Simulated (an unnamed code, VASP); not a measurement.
## CsCl: VASP beside the unnamed code

The input INCAR:

```
  ALGO = Normal
  EDIFF = 1E-6
  ENCUT = 500
  GGA = PS
  GGA_COMPAT = F
  ISIF = 2
  ISMEAR = 0
  LASPH = T
  LCHARG = F
  LREAL = F
  LWAVE = F
  NBANDS = 15
  NELM = 120
  PREC = Accurate
  SIGMA = 0.01
```

The input KPOINTS:

```
k-points
0
Gamma
  6 6 6
```

The input POSCAR:

```
CsCl
1.0
    4.0653446562      0.0000000000      0.0000000000
    0.0000000000      4.0653446562      0.0000000000
    0.0000000000      0.0000000000      4.0653446562
Cs Cl
1 1
Direct
    0.0024598160      0.0024598160      0.0024598160
    0.5000000000      0.5000000000      0.5000000000
```

Input for the unnamed code:

```yaml
crystal:
  lattice:
    - [4.06534465622, 0.0, 0.0]
    - [0.0, 4.06534465622, 0.0]
    - [0.0, 0.0, 4.06534465622]
  atoms:
    - { symbol: Cs, position: [0.002459816042, 0.002459816042, 0.002459816042] }
    - { symbol: Cl, position: [0.5, 0.5, 0.5] }
kpoints:
  mp_grid: { grid: [6, 6, 6] }
scf:
  occupations: { method: fixed }
  convergence: { dr2_threshold: 1.0e-10 }
hamiltonian:
  xc: pbesol
  pseudopotentials: { kind: all_electron, lapw: { basis_error: 0.0005 } }
output:
  forces: true
  stress: true
  eigenstates:
    kpoints:
      - [0.0, 0.0, 0.0]
      - [0.0, 0.5, 0.5]
      - [0.5, 0.0, 0.5]
      - [0.5, 0.5, 0.0]
      - [-0.5, -0.5, -0.5]
      - [0.0, -0.5, 0.0]
      - [0.0, 0.0, -0.5]
      - [-0.5, 0.0, 0.0]
  eigenvalues: true
```

Change from the starting cell: atom 1 moved by [0.01, 0.01, 0.01] A.

Alike in both runs: task single point; functional PBEsol; k mesh 6 × 6 × 6; no spin polarisation.

|  | VASP | unnamed code |
| --- | --- | --- |
| version | VASP 6.6.1 | unnamed code |
| potentials or method | VASP PAW PBE potentials, release 64 (Cs_sv, Cl), cutoff 500 eV | all-electron LAPW, scalar-relativistic |
| occupations | gaussian, width 0.01 eV | fixed |

```csv
,VASP,unnamed code,unnamed code less VASP
gap on the k mesh at the Fermi level (eV),5.21,5.22,+0.013
pressure (GPa),0.1,0.0,-0.04
rms of the force components (eV/Å),0.009,0.009,-0.0004
```

VASP's potentials were made for PBE, not for PBEsol. Atom by atom the forces differ by 0.000 eV/Å (rms over components). The unnamed code ran all-electron here, and VASP with PAW potentials.

Neither program's run includes spin-orbit coupling.

Time and hardware:

|  | VASP | unnamed code |
| --- | --- | --- |
| wall time | not given | 13 s |
| run on | 1 core | 1 thread |
| processor | Intel Xeon Platinum 8259CL (Skylake/Cascade Lake) | Arm Neoverse V1 |
| launch command | `mpirun -np 1 vasp_std > vasp.out` | `dft run input.yaml --threads 1 --pin off --max-ram 3072MiB --backend cpu --events-out ev --progress --plain --runs-dir out` |

Each run was timed once on a shared host, so it is rough. A time includes anything else that the run computed. The unnamed code was a development build.
